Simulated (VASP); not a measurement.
# K (Im-3m) in VASP: relaxation of cell and atoms with PBEsol

Aim: the relaxation of cell and atoms of K with PBEsol.

Program: VASP 6.6.1. These are calculated values, not measurements. Logs are shortened: lines on timing, memory, paths and dates and some standing lists are left out, and cuts for length are marked.

## 1. The cell of the first run

It takes space group Im-3m (No. 229, cubic). The conventional cell has a = 5.236 Å, b = 5.236 Å, c = 5.236 Å, α = 90.00°, β = 90.00°, γ = 90.00°.

## 2. Relaxation of cell and atoms, PBEsol

Contents of INCAR:

```
PREC = Accurate
ENCUT = 500
EDIFF = 1E-7
ISMEAR = -4
SIGMA = 0.1
LREAL = F
LASPH = T
NELM = 120
ALGO = Normal
ISIF = 3
LWAVE = F
LCHARG = F
GGA = PS
IBRION = 2
NSW = 100
EDIFFG = -0.005
GGA_COMPAT = F
NELMIN = 4
```

Contents of KPOINTS:

```
regular mesh
0
Gamma
  12 12 12
```

Contents of POSCAR:

```
K
1.0
   -2.6180000000      2.6180000000      2.6180000000
    2.6180000000     -2.6180000000      2.6180000000
    2.6180000000      2.6180000000     -2.6180000000
K
1
Direct
    0.0000000000      0.0000000000      0.0000000000
```

Potentials or basis: VASP PAW PBE potentials, release 64 (K_sv).

Command:

```sh
> cat potpaw_PBE.64/K_sv/POTCAR > POTCAR
> mpirun -np 1 vasp_std > vasp.out
```

OUTCAR:

```text
PREC = Accurate
   ENCUT = 500
   EDIFF = 1E-7
   ISMEAR = -4
   LREAL = F
   LASPH = T
   NELM = 120
   ISIF = 3
   GGA = PS
   IBRION = 2
   NSW = 100
   EDIFFG = -0.005
   NELMIN = 4

 ion  position               nearest neighbor table
   1  0.000  0.000  0.000-

  LATTYP: Found a body centered cubic cell.
 ALAT       =     5.2360000000

  Lattice vectors:

 A1 = (  -2.6180000000,   2.6180000000,   2.6180000000)
 A2 = (   2.6180000000,  -2.6180000000,   2.6180000000)
 A3 = (   2.6180000000,   2.6180000000,  -2.6180000000)

Analysis of symmetry for initial positions (statically):
=====================================================================
 Subroutine PRICEL returns:
 Original cell was already a primitive cell.

 Routine SETGRP: Setting up the symmetry group for a
 body centered cubic supercell.

 Subroutine GETGRP returns: Found 48 space group operations
 (whereof 48 operations were pure point group operations)
 out of a pool of 48 trial point group operations.

The static configuration has the point symmetry O_h .

Analysis of symmetry for dynamics (positions and initial velocities):
=====================================================================
 Subroutine PRICEL returns:
 Original cell was already a primitive cell.

 Routine SETGRP: Setting up the symmetry group for a
 body centered cubic supercell.

 Subroutine GETGRP returns: Found 48 space group operations
 (whereof 48 operations were pure point group operations)
 out of a pool of 48 trial point group operations.

The dynamic configuration has the point symmetry O_h .

 Subroutine INISYM returns: Found 48 space group operations
 (whereof 48 operations are pure point group operations),
 and found     1 'primitive' translations

----------------------------------------------------------------------------------------

                                     Primitive cell

  volume of cell :      71.7743

  direct lattice vectors                    reciprocal lattice vectors
    -2.618000000  2.618000000  2.618000000     0.000000000  0.190985485  0.190985485
     2.618000000 -2.618000000  2.618000000     0.190985485  0.000000000  0.190985485
     2.618000000  2.618000000 -2.618000000     0.190985485  0.190985485  0.000000000

  length of vectors
     4.534509014  4.534509014  4.534509014     0.270094263  0.270094263  0.270094263

  position of ions in fractional coordinates (direct lattice)
     0.000000000  0.000000000  0.000000000

  ion indices of the primitive-cell ions
   primitive index   ion index
                 1           1

----------------------------------------------------------------------------------------

 KPOINTS: regular mesh

Automatic generation of k-mesh.
 Grid dimensions read from file:
 generate k-points for:   12   12   12

 Generating k-lattice:

  Cartesian coordinates                     Fractional coordinates (reciprocal lattice)
     0.000000000  0.015915457  0.015915457     0.083333333  0.000000000  0.000000000
     0.015915457  0.000000000  0.015915457     0.000000000  0.083333333  0.000000000
     0.015915457  0.015915457  0.000000000     0.000000000  0.000000000  0.083333333

  Length of vectors
     0.022507855  0.022507855  0.022507855

  Shift w.r.t. Gamma in fractional coordinates (k-lattice)
     0.000000000  0.000000000  0.000000000

 TETIRR: Found   1910 inequivalent tetrahedra from    10368

 Subroutine IBZKPT returns following result:
 ===========================================

 Found     72 irreducible k-points:

 Following reciprocal coordinates:
            Coordinates               Weight
  0.000000  0.000000  0.000000      1.000000
  0.083333  0.000000  0.000000     12.000000
  0.166667  0.000000  0.000000     12.000000
  0.250000  0.000000  0.000000     12.000000
  0.333333  0.000000  0.000000     12.000000
  0.416667  0.000000  0.000000     12.000000
[... 16 lines left out ...]
  0.333333  0.083333  0.083333     24.000000
  0.416667  0.083333  0.083333     12.000000
 [... further k-points ...]
   k-points           NKPTS =     72   k-points in BZ     NKDIM =     72   number of bands    NBANDS=      8
   number of dos      NEDOS =    301   number of ions     NIONS =      1
   total plane-waves  NPLWV =  46656
   dimension x,y,z NGX =    36 NGY =   36 NGZ =   36
   dimension x,y,z NGXF=    72 NGYF=   72 NGZF=   72
   ions per type =               1
   NGX,Y,Z   is equivalent  to a cutoff of  13.20, 13.20, 13.20 a.u.
   NGXF,Y,Z  is equivalent  to a cutoff of  26.40, 26.40, 26.40 a.u.
 SYSTEM =  unknown system
   PREC   = accura    normal or accurate (medium, high low for compatibility)
   ISTART =      0    job   : 0-new  1-cont  2-samecut
   ICHARG =      2    charge: 1-file 2-atom 10-const
   ISPIN  =      1    spin polarized calculation?
   LNONCOLLINEAR =      F non collinear calculations
   LSORBIT =      F    spin-orbit coupling
   LASPH  =      T    aspherical Exc in radial PAW
   ENCUT  =  500.0 eV  36.75 Ry    6.06 a.u.   8.27  8.27  8.27*2*pi/ulx,y,z
   NELM   =    120;   NELMIN=  4; NELMDL= -5     # of ELM steps
   EDIFF  = 0.1E-06   stopping-criterion for ELM
   LREAL  =      F    real-space projection
   EDIFFG = -.5E-02   stopping-criterion for IOM
   NSW    =    100    number of steps for IOM
   IBRION =      2    ionic relax: 0-MD 1-quasi-New 2-CG
   NFREE  =      1    steps in history (QN), initial steepest desc. (CG)
   ISIF   =      3    stress and relaxation
   ISYM   =      2    0-nonsym 1-usesym 2-fastsym
   POTIM  = 0.5000    time-step for ionic-motion
   TEBEG  =    0.0;   TEEND  =   0.0 temperature during run
   PSTRESS=    0.0 pullay stress
   NELECT =       9.0000    total number of electrons
   NUPDOWN=      -1.0000    fix difference up-down
   EMIN   =  10.00;   EMAX   =-10.00  energy-range for DOS
   EFERMI =   0.00;   METHOD = LEGACY
   ISMEAR =    -4;   SIGMA  =   0.10  broadening in eV -4-tet -1-fermi 0-gaus
   EFERMI_NEDOS =   21; number of points for ismear=-14 and -15
   IALGO  =     38    algorithm
   IMIX   =      4    mixing-type and parameters
     AMIX     =   0.40;   BMIX     =  1.00
     AMIX_MAG =   1.60;   BMIX_MAG =  1.00
  volume/ion in A,a.u.               =      71.77       484.36
  Fermi-wavevector in a.u.,A,eV,Ry     =   0.819406  1.548454  9.135317  0.671427
  Thomas-Fermi vector in A             =   1.930206
   LORBIT       =      0    0 simple, 1 ext, 2 COOP (PROOUT), +10 PAW based schemes
   GGA     = PS    functional components
   LHFCALC =     F    Hartree Fock is set to
   AEXX    =    0.0000 exact exchange contribution
   IVDW    =     0    specifies the selected vdW correction
   LEPSILON=     F    determine dielectric tensor
   LRPA    =     F    only Hartree local field effects (RPA)
 conjugate gradient relaxation of ions
 non-spin polarized calculation
 Fermi weights with tetrahedron method witout Bloechl corrections
  energy-cutoff  :      500.00
  volume of cell :       71.77
 maximum number of plane-waves:      1878
 NGX is ok and might be reduce to    36

--------------------------------------- Ionic step        1  -------------------------------------------

 number of electron       9.0000001 magnetization

 Free energy of the ion-electron system (eV)
  ---------------------------------------------------
  ext. energy  EPLUGINS =         0.00000000
  ---------------------------------------------------
  free energy    TOTEN  =        -1.10419250 eV

  energy without entropy =       -1.10419250  energy(sigma->0) =       -1.10419250

------------------------ aborting loop because EDIFF is reached ----------------------------------------

  FORCE on cell =-STRESS in cart. coord.  units (eV):
  Direction    XX          YY          ZZ          XY          YZ          ZX
  --------------------------------------------------------------------------------------
  -------------------------------------------------------------------------------------
  Total       -0.0129525     -0.0129525     -0.0129525     -0.0000000      0.0000000      0.0000000
  in kB       -0.2891313     -0.2891313     -0.2891313     -0.0000000      0.0000000      0.0000000
  external PRESSURE =      -0.2891313 kB  Pullay stress =       0.0000000 kB
[... 55 lines left out ...]
  energy  without entropy=       -1.1042140789  energy(sigma->0) =       -1.10421408

--------------------------------------- Ionic step        3  -------------------------------------------

 number of electron       9.0000000 magnetization

 Free energy of the ion-electron system (eV)
  ---------------------------------------------------
  ext. energy  EPLUGINS =         0.00000000
  ---------------------------------------------------
  free energy    TOTEN  =        -1.10424467 eV

  energy without entropy =       -1.10424467  energy(sigma->0) =       -1.10424467

 E-fermi :  -0.0667     XC(G=0):  -5.7762

 val. band max:       -0.1325273221   @ k =   0.2500   0.2500   0.0000
 cond. band min:      -0.0661712169   @ k =   0.3333   0.1667   0.0000
 fundamental gap:      0.0663561052
 Fermi energy:        -0.0667201484

 k-point     1 :       0.0000    0.0000    0.0000
  band No.  band energies     occupation
      1     -32.0699      2.00000
      2     -15.5774      2.00000
      3     -15.5774      2.00000
      4     -15.5774      2.00000
      5      -2.3021      2.00000
      6       4.2294      0.00000
      7       4.2294      0.00000
      8       4.2294      0.00000
[... 243 lines left out ...]
 k-point    24 :       0.4167    0.0833    0.0833
  band No.  band energies     occupation
      1     -32.0650      2.00000
      2     -15.6488      2.00000
      3     -15.6061      2.00000
      4     -15.5822      2.00000
      5       0.5236      0.02649
      6       0.6886      0.00000
      7       2.6869      0.00000
      8       4.6027      0.00000

 [... further k-points ...]

------------------------ aborting loop because EDIFF is reached ----------------------------------------

  FORCE on cell =-STRESS in cart. coord.  units (eV):
  Direction    XX          YY          ZZ          XY          YZ          ZX
  --------------------------------------------------------------------------------------
  -------------------------------------------------------------------------------------
  Total       -0.0006492     -0.0006492     -0.0006492      0.0000000     -0.0000000      0.0000000
  in kB       -0.0146007     -0.0146007     -0.0146007      0.0000000     -0.0000000      0.0000000
  external PRESSURE =      -0.0146007 kB  Pullay stress =       0.0000000 kB
[... 16 lines left out ...]
  FREE ENERGIE OF THE ION-ELECTRON SYSTEM (eV)
  ---------------------------------------------------
  free  energy   TOTEN  =        -1.1042446675 eV

  energy  without entropy=       -1.1042446675  energy(sigma->0) =       -1.10424467

 reached required accuracy - stopping structural energy minimisation
```

Run time: 2.2 min. Hardware: 1 thread of Intel Xeon (Emerald Rapids), shared host; peak memory 0.23 GiB.

What came out:

- Free energy: -1.1042 eV
- Relaxed volume: 71.24 Å³/atom
- Relaxed cell: a = 4.523 Å, b = 4.523 Å, c = 4.523 Å, α = 109.47°, β = 109.47°, γ = 109.47°
- Space group after relaxing (to 0.1 Å): Im-3m (No. 229)
- Energy gained by relaxing: 0.1 meV/atom
- Ionic steps: 3
- Pressure after relaxing: 0.0 GPa
- Band gap on the k mesh: zero (an odd number of electrons rules out a gap without spin polarisation)

Final structure:
```
K
1.0
    -2.61146    2.61146    2.61146
     2.61146   -2.61146    2.61146
     2.61146    2.61146   -2.61146
K
1
Direct
  0.00000 0.00000 0.00000
```

Caveat: the PAW data sets were made with another functional, which shifts forces and pressure a little; tetrahedron occupations give inexact forces and stress in metals.

The gap in the log of VASP goes by the Fermi energy; the results here count the filled bands.